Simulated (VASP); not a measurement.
A run of VASP 6.6.1:

File INCAR:

```
SYSTEM = Zr
PREC = Accurate ; ENCUT = 500
EDIFF = 1E-7 ; ISMEAR = -1
SIGMA = 0.1 ; LREAL = .FALSE.
LASPH = .TRUE. ; NELM = 120
ALGO = Normal ; ISIF = 3
LWAVE = .FALSE. ; LCHARG = .FALSE.
GGA = PE ; IBRION = 2
NSW = 80 ; EDIFFG = -0.01
PSTRESS = 80.0 ; GGA_COMPAT = .FALSE.
NELMIN = 4
```

Contents of KPOINTS:

```
Automatic mesh
0
G
  12 12 7
  0 0 0
```

POSCAR

```
Zr
1.0
    3.2320000000      0.0000000000      0.0000000000
   -1.6160000000      2.7989940000      0.0000000000
    0.0000000000      0.0000000000      5.1470000000
Zr
2
Direct
    0.3333333333      0.6666666667      0.2500000000
    0.6666666667      0.3333333333      0.7500000000
```

Potentials or basis: VASP PAW PBE potentials, release 64 (Zr_sv).

Command:

```sh
$ cat potpaw_PBE.64/Zr_sv/POTCAR > POTCAR
$ mpirun -np 1 vasp_std > vasp.out
```

Hardware: 1 thread of Intel Xeon 8481C, on a shared host.

How long does it take, and how much memory?

Run time: 3.6 min on 1 thread of Intel Xeon 8481C, on a shared host, peak memory 0.19 GiB. Counts: scf iterations 86, k points 76, ion steps 9.
